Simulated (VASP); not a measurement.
Wanted: the native input for a VASP 6.6.1 run.

| Item | Value |
| --- | --- |
| Task | single point |
| Functional | r2SCAN |
| Potentials or basis | VASP PAW PBE potentials, release 64 (Al, N) |
| Cutoff | 580 eV |
| k mesh | 9 × 9 × 1 |
| Occupations | gaussian, width 0.02 eV |
| Spin | no spin polarisation |
| Dipole correction | yes |
| Further INCAR settings | ALGO = Normal; EDIFF = 1e-06; NBANDS = 11 |

AlN, a slab with vacuum:

```
CELL_PARAMETERS angstrom
3.01000 0.00000 0.00000
-1.50500 2.60674 0.00000
0.00000 0.00000 28.00000
ATOMIC_POSITIONS crystal
Al 0.33333 0.66667 0.51020
N 0.66667 0.33333 0.48980
```

These files were run (other wordings do the same):

POSCAR

```
AlN
1.0
    3.0100000000      0.0000000000      0.0000000000
   -1.5050000000      2.6067364654      0.0000000000
    0.0000000000      0.0000000000     28.0000000000
Al N
1 1
Direct
    0.3333333333      0.6666666667      0.5101964286
    0.6666666667      0.3333333333      0.4898035714
```

INCAR.step1

```
SYSTEM = AlN
ALGO = Normal
DIPOL = 0.5 0.5 0.500
EDIFF = 1E-5
ENCUT = 580
GGA = PE
GGA_COMPAT = .False.
IDIPOL = 3
ISMEAR = 0
LASPH = .True.
LCHARG = .False.
LDIPOL = .True.
LREAL = .False.
LWAVE = .True.
NBANDS = 11
NELM = 120
NELMDL = -8
PREC = Accurate
SIGMA = 0.02
```

INCAR.step2

```
SYSTEM = AlN
ALGO = Normal
DIPOL = 0.5 0.5 0.500
EDIFF = 1E-6
ENCUT = 580
GGA_COMPAT = .False.
IDIPOL = 3
ISIF = 2
ISMEAR = 0
ISTART = 1
LASPH = .True.
LCHARG = .False.
LDIPOL = .True.
LMIXTAU = .True.
LREAL = .False.
LWAVE = .False.
METAGGA = R2SCAN
NBANDS = 11
NELM = 120
PREC = Accurate
SIGMA = 0.02
```

KPOINTS

```
k-points
0
Gamma
  9 9 1
  0 0 0
```

Potentials or basis: VASP PAW PBE potentials, release 64 (Al, N).

Command:

```bash
$ cat potpaw_PBE.64/Al/POTCAR potpaw_PBE.64/N/POTCAR > POTCAR
$ cp INCAR.step1 INCAR
$ mpirun -np 1 vasp_std > vasp.out
$ cp INCAR.step2 INCAR
$ mpirun -np 1 vasp_std > vasp.out
```

Results of the run:

```
Largest force          : 3.511 eV/Å
Band gap on the k mesh : 1.64 eV
```

Caveat: the PAW data sets were made with another functional, which shifts forces and pressure a little.

Wall time 3.9 min on 1 thread of Intel Xeon 8481C, on a shared host, peak memory 0.4 GiB.
